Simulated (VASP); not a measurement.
# BP (I4cm) in VASP: further runs

BP is run at these levels: PBE; tasks: single point.

Everything below comes from runs of VASP 6.6.1. Logs are shortened: lines on timing, memory, paths and dates and some standing lists are left out, and cuts for length are marked.

**1. The cell of the first run**

Symmetry: I4cm, No. 108, tetragonal system. The conventional cell has a = 6.113 Å, b = 6.113 Å, c = 5.044 Å, α = 90.00°, β = 90.00°, γ = 90.00°. Within 2.6 Å of B (site symmetry m) lie 4 P at 1.87 to 1.92 Å and 1 B at 2.56 Å. Within 2.6 Å of P (site symmetry m) lie 4 B at 1.87 to 1.92 Å and 1 P at 2.56 Å.

The cell was generated, and may not be a known phase.

**2. Single point, PBE**

The input, INCAR:

```
PREC     = Accurate       # precision mode
ENCUT    = 520            # plane-wave cutoff, eV
EDIFF    = 1E-6           # SCF threshold, eV
ISMEAR   = 0              # smearing method
SIGMA    = 0.1            # smearing width, eV
LREAL    = False          # projectors in reciprocal space
LASPH    = True           # aspherical terms in the spheres
NELM     = 60             # most SCF steps
ALGO     = Normal         # electronic algorithm
ISIF     = 2              # what is computed and relaxed
LWAVE    = False          # write WAVECAR
LCHARG   = False          # write CHGCAR
GGA      = PE             # functional
NBANDS   = 26             # bands
```

The input, KPOINTS:

```
regular mesh
0
Gamma
  4 4 4
```

The input, POSCAR:

```
BP
1.0
   -3.0564071300      3.0564071300      2.5219117600
    3.0564071300     -3.0564071300      2.5219117600
    3.0564071300      3.0564071300     -2.5219117600
B P
4 4
Direct
    0.5385858800      0.0385858800      0.2035503400
    0.8350355400      0.3350355400      0.7964496600
    0.0385858800      0.8350355400      0.5000000000
    0.3350355400      0.5385858800      0.5000000000
    0.6649644600      0.4614141200      0.5000000000
    0.9614141200      0.1649644600      0.5000000000
    0.1649644600      0.6649644600      0.2035503400
    0.4614141200      0.9614141200      0.7964496600
```

Potentials or basis: VASP PAW PBE potentials, release 64 (B, P).

On the command line:

```bash
cat potpaw_PBE.64/B/POTCAR potpaw_PBE.64/P/POTCAR > POTCAR
mpirun -np 1 vasp_std > vasp.out
```

OUTCAR:

```text
PREC = Accurate
   ENCUT = 520
   EDIFF = 1E-6
   ISMEAR = 0
   LREAL = False
   LASPH = True
   NELM = 60
   ISIF = 2
   GGA = PE

 ion  position               nearest neighbor table
   1  0.539  0.039  0.204-   8 1.87   7 1.88   5 1.92   6 1.92
   2  0.835  0.335  0.796-   7 1.87   8 1.88   5 1.92   6 1.92
   3  0.039  0.835  0.500-   6 1.87   5 1.88   7 1.92   8 1.92
   4  0.335  0.539  0.500-   5 1.87   6 1.88   7 1.92   8 1.92
   5  0.665  0.461  0.500-   4 1.87   3 1.88   1 1.92   2 1.92   6 2.56
   6  0.961  0.165  0.500-   3 1.87   4 1.88   1 1.92   2 1.92   5 2.56
   7  0.165  0.665  0.204-   2 1.87   1 1.88   3 1.92   4 1.92   8 2.56
   8  0.461  0.961  0.796-   1 1.87   2 1.88   3 1.92   4 1.92   7 2.56

  LATTYP: Found a body centered tetragonal cell.
 ALAT       =     6.1128142600
 C/A-ratio  =     0.8251229803

  Lattice vectors:

 A1 = (  -3.0564071300,   3.0564071300,   2.5219117600)
 A2 = (   3.0564071300,  -3.0564071300,   2.5219117600)
 A3 = (   3.0564071300,   3.0564071300,  -2.5219117600)

Analysis of symmetry for initial positions (statically):
=====================================================================
 Subroutine PRICEL returns:
 Original cell was already a primitive cell.

 Routine SETGRP: Setting up the symmetry group for a
 body centered tetragonal supercell.

 Subroutine GETGRP returns: Found  8 space group operations
 (whereof  4 operations were pure point group operations)
 out of a pool of 16 trial point group operations.

The static configuration has the point symmetry     .
 The point group associated with its full space group is C_4v.

Analysis of symmetry for dynamics (positions and initial velocities):
=====================================================================
 Subroutine PRICEL returns:
 Original cell was already a primitive cell.

 Routine SETGRP: Setting up the symmetry group for a
 body centered tetragonal supercell.

 Subroutine GETGRP returns: Found  8 space group operations
 (whereof  4 operations were pure point group operations)
 out of a pool of 16 trial point group operations.

The dynamic configuration has the point symmetry C_4v.
 The point group associated with its full space group is C_4v.

 Subroutine INISYM returns: Found  8 space group operations
 (whereof  4 operations are pure point group operations),
 and found     1 'primitive' translations

----------------------------------------------------------------------------------------

                                     Primitive cell

  volume of cell :      94.2350

  direct lattice vectors                    reciprocal lattice vectors
    -3.056407130  3.056407130  2.521911760     0.000000000  0.163590771  0.198262290
     3.056407130 -3.056407130  2.521911760     0.163590771  0.000000000  0.198262290
     3.056407130  3.056407130 -2.521911760     0.163590771  0.163590771  0.000000000

  length of vectors
     5.004326929  5.004326929  5.004326929     0.257040612  0.257040612  0.231352288

  position of ions in fractional coordinates (direct lattice)
     0.538585880  0.038585880  0.203550340
     0.835035540  0.335035540  0.796449660
     0.038585880  0.835035540  0.500000000
     0.335035540  0.538585880  0.500000000
     0.664964460  0.461414120  0.500000000
     0.961414120  0.164964460  0.500000000
     0.164964460  0.664964460  0.203550340
     0.461414120  0.961414120  0.796449660

  ion indices of the primitive-cell ions
   primitive index   ion index
                 1           1
                 2           2
                 3           3
                 4           4
                 5           5
                 6           6
                 7           7
                 8           8

----------------------------------------------------------------------------------------

 KPOINTS: regular mesh

Automatic generation of k-mesh.
 Grid dimensions read from file:
 generate k-points for:    4    4    4

 Generating k-lattice:

  Cartesian coordinates                     Fractional coordinates (reciprocal lattice)
     0.000000000  0.040897693  0.049565572     0.250000000  0.000000000  0.000000000
     0.040897693  0.000000000  0.049565572     0.000000000  0.250000000  0.000000000
     0.040897693  0.040897693  0.000000000     0.000000000  0.000000000  0.250000000

  Length of vectors
     0.064260153  0.064260153  0.057838072

  Shift w.r.t. Gamma in fractional coordinates (k-lattice)
     0.000000000  0.000000000  0.000000000

 Subroutine IBZKPT returns following result:
 ===========================================

 Found     13 irreducible k-points:

 Following reciprocal coordinates:
            Coordinates               Weight
  0.000000  0.000000  0.000000      1.000000
  0.250000  0.000000  0.000000      8.000000
  0.500000  0.000000  0.000000      4.000000
  0.250000  0.250000  0.000000      8.000000
  0.500000  0.250000  0.000000     16.000000
 -0.250000  0.250000  0.000000      4.000000
  0.500000  0.500000  0.000000      2.000000
  0.250000  0.250000  0.250000      2.000000
 -0.250000  0.250000  0.250000      4.000000
  0.500000  0.500000  0.250000      4.000000
 -0.250000  0.500000  0.250000      8.000000
 -0.250000 -0.250000  0.250000      2.000000
  0.500000  0.500000  0.500000      1.000000
   k-points           NKPTS =     13   k-points in BZ     NKDIM =     13   number of bands    NBANDS=     26
   number of dos      NEDOS =    301   number of ions     NIONS =      8
   total plane-waves  NPLWV =  64000
   dimension x,y,z NGX =    40 NGY =   40 NGZ =   40
   dimension x,y,z NGXF=    80 NGYF=   80 NGZF=   80
   ions per type =               4   4
   NGX,Y,Z   is equivalent  to a cutoff of  13.29, 13.29, 13.29 a.u.
   NGXF,Y,Z  is equivalent  to a cutoff of  26.58, 26.58, 26.58 a.u.
 SYSTEM =  unknown system
   PREC   = accura    normal or accurate (medium, high low for compatibility)
   ISTART =      0    job   : 0-new  1-cont  2-samecut
   ICHARG =      2    charge: 1-file 2-atom 10-const
   ISPIN  =      1    spin polarized calculation?
   LNONCOLLINEAR =      F non collinear calculations
   LSORBIT =      F    spin-orbit coupling
   LASPH  =      T    aspherical Exc in radial PAW
   ENCUT  =  520.0 eV  38.22 Ry    6.18 a.u.   9.30  9.30  9.30*2*pi/ulx,y,z
   NELM   =     60;   NELMIN=  2; NELMDL= -5     # of ELM steps
   EDIFF  = 0.1E-05   stopping-criterion for ELM
   LREAL  =      F    real-space projection
   EDIFFG = 0.1E-04   stopping-criterion for IOM
   NSW    =      0    number of steps for IOM
   IBRION =     -1    ionic relax: 0-MD 1-quasi-New 2-CG
   NFREE  =      0    steps in history (QN), initial steepest desc. (CG)
   ISIF   =      2    stress and relaxation
   ISYM   =      2    0-nonsym 1-usesym 2-fastsym
   POTIM  = 0.5000    time-step for ionic-motion
   TEBEG  =    0.0;   TEEND  =   0.0 temperature during run
   PSTRESS=    0.0 pullay stress
   NELECT =      32.0000    total number of electrons
   NUPDOWN=      -1.0000    fix difference up-down
   EMIN   =  10.00;   EMAX   =-10.00  energy-range for DOS
   EFERMI =   0.00;   METHOD = LEGACY
   ISMEAR =     0;   SIGMA  =   0.10  broadening in eV -4-tet -1-fermi 0-gaus
   EFERMI_NEDOS =   21; number of points for ismear=-14 and -15
   IALGO  =     38    algorithm
   IMIX   =      4    mixing-type and parameters
     AMIX     =   0.40;   BMIX     =  1.00
     AMIX_MAG =   1.60;   BMIX_MAG =  1.00
  volume/ion in A,a.u.               =      11.78        79.49
  Fermi-wavevector in a.u.,A,eV,Ry     =   1.142144  2.158339 17.748693  1.304492
  Thomas-Fermi vector in A             =   2.278842
   LORBIT       =      0    0 simple, 1 ext, 2 COOP (PROOUT), +10 PAW based schemes
   GGA     = PE    functional components
   LHFCALC =     F    Hartree Fock is set to
   AEXX    =    0.0000 exact exchange contribution
   IVDW    =     0    specifies the selected vdW correction
   LEPSILON=     F    determine dielectric tensor
   LRPA    =     F    only Hartree local field effects (RPA)
 non-spin polarized calculation
 Gauss-broadening in eV      SIGMA  =   0.10
  energy-cutoff  :      520.00
  volume of cell :       94.24
 maximum number of plane-waves:      2557
 NGX is ok and might be reduce to    40

 number of electron      32.0000002 magnetization

 Free energy of the ion-electron system (eV)
  ---------------------------------------------------
  ext. energy  EPLUGINS =         0.00000000
  ---------------------------------------------------
  free energy    TOTEN  =       -49.46623119 eV

  energy without entropy =      -49.46623119  energy(sigma->0) =      -49.46623119

 E-fermi :   7.9287     XC(G=0): -10.5478

 val. band max:        7.4682987982   @ k =   0.5000   0.5000   0.5000
 cond. band min:       8.3824088459   @ k =  -0.2500   0.2500   0.0000
 fundamental gap:      0.9141100476
 Fermi energy:         7.9287028015

 k-point     1 :       0.0000    0.0000    0.0000
  band No.  band energies     occupation
      1      -9.0928      2.00000
      2      -4.4603      2.00000
      3      -2.7738      2.00000
      4      -2.7738      2.00000
      5      -2.2452      2.00000
      6      -0.6158      2.00000
[... 18 lines left out ...]
     25      14.9414      0.00000
     26      15.8146      0.00000

 k-point     2 :       0.2500    0.0000    0.0000
  band No.  band energies     occupation
      1      -8.6266      2.00000
      2      -5.4266      2.00000
      3      -3.8847      2.00000
      4      -3.5050      2.00000
      5      -1.8762      2.00000
      6      -1.5279      2.00000
[... 18 lines left out ...]
     25      14.2047      0.00000
     26      14.7235      0.00000

 k-point     3 :       0.5000    0.0000    0.0000
  band No.  band energies     occupation
      1      -7.2880      2.00000
      2      -7.2880      2.00000
      3      -4.1430      2.00000
      4      -4.1430      2.00000
      5      -1.9890      2.00000
      6      -1.9890      2.00000
[... 18 lines left out ...]
     25      14.3130      0.00000
     26      14.3130      0.00000

 k-point     4 :       0.2500    0.2500    0.0000
  band No.  band energies     occupation
      1      -7.5911      2.00000
      2      -6.8362      2.00000
      3      -4.6698      2.00000
      4      -4.1224      2.00000
      5      -2.0746      2.00000
      6      -0.3743      2.00000
[... 18 lines left out ...]
     25      13.6397      0.00000
     26      13.9764      0.00000
[... 177 lines left out ...]
      1      -7.5295      2.00000
      2      -6.3348      2.00000
      3      -5.1814      2.00000
      4      -4.8775      2.00000
      5      -0.8618      2.00000
      6      -0.7216      2.00000
[... 18 lines left out ...]
     25      12.3936      0.00000
     26      13.3891      0.00000

 k-point    12 :      -0.2500   -0.2500    0.2500
  band No.  band energies     occupation
      1      -7.8824      2.00000
      2      -6.2946      2.00000
      3      -4.5566      2.00000
      4      -4.5566      2.00000
      5      -1.4354      2.00000
      6      -0.0889      2.00000
[... 18 lines left out ...]
     25      12.5554      0.00000
     26      13.1297      0.00000

 k-point    13 :       0.5000    0.5000    0.5000
  band No.  band energies     occupation
      1      -7.3916      2.00000
      2      -5.6483      2.00000
      3      -5.6483      2.00000
      4      -5.3486      2.00000
      5      -2.4530      2.00000
      6       0.3227      2.00000
[... 18 lines left out ...]
     25      13.8240      0.00000
     26      14.5351      0.00000

------------------------ aborting loop because EDIFF is reached ----------------------------------------

  FORCE on cell =-STRESS in cart. coord.  units (eV):
  Direction    XX          YY          ZZ          XY          YZ          ZX
  --------------------------------------------------------------------------------------
  -------------------------------------------------------------------------------------
  Total        9.4800346      9.4800346     17.1084470      0.0000000      0.0000000      0.0000000
  in kB      161.1789114    161.1789114    290.8766663      0.0000000      0.0000000      0.0000000
  external PRESSURE =     204.4114964 kB  Pullay stress =       0.0000000 kB

 VOLUME and BASIS-vectors are now :
 -----------------------------------------------------------------------------
  energy-cutoff  :      520.00
  volume of cell :       94.24
      direct lattice vectors                 reciprocal lattice vectors
    -3.056407130  3.056407130  2.521911760     0.000000000  0.163590771  0.198262290
     3.056407130 -3.056407130  2.521911760     0.163590771  0.000000000  0.198262290
     3.056407130  3.056407130 -2.521911760     0.163590771  0.163590771  0.000000000

 POSITION                                       TOTAL-FORCE (eV/Angst)
 -----------------------------------------------------------------------------------
     -0.90607      2.15034      0.94224        -0.116345     -0.116345      0.121194
      0.90607      3.96248      0.94224         0.116345      0.116345      0.121194
      3.96248     -0.90607      0.94224         0.116345     -0.116345      0.121194
      2.15034      0.90607      0.94224        -0.116345      0.116345      0.121194
      0.90607      2.15034      1.57967         0.219664     -0.219664     -0.121194
     -0.90607      3.96248      1.57967        -0.219664      0.219664     -0.121194
      2.15034     -0.90607      1.57967        -0.219664     -0.219664     -0.121194
      3.96248      0.90607      1.57967         0.219664      0.219664     -0.121194
 -----------------------------------------------------------------------------------
    total drift:                               -0.000000     -0.000000      0.000117

  FREE ENERGIE OF THE ION-ELECTRON SYSTEM (eV)
  ---------------------------------------------------
  free  energy   TOTEN  =       -49.4662311855 eV

  energy  without entropy=      -49.4662311855  energy(sigma->0) =      -49.46623119
```

Wall time 46 s (1 thread of Oxide Virtual Turin-like, shared host); peak memory 0.19 GiB.

Results:

| Property | Result |
| --- | --- |
| Free energy | -49.4662 eV |
| Pressure | 20.4 GPa |
| Largest force | 0.333 eV/Å |
| Band gap on the k mesh | 0.91 eV (least direct gap 1.30 eV) |

Forces in eV/Å, atoms in the order of the input:
```
B   -0.116 -0.116  0.121
B    0.116  0.116  0.121
B    0.116 -0.116  0.121
B   -0.116  0.116  0.121
P    0.220 -0.220 -0.121
P   -0.220  0.220 -0.121
P   -0.220 -0.220 -0.121
P    0.220  0.220 -0.121
```

Caveat: the stress differs along the axes, from 16 to 29 GPa. A k mesh can miss the band edges.

(Part 1 of 2 ends here.)
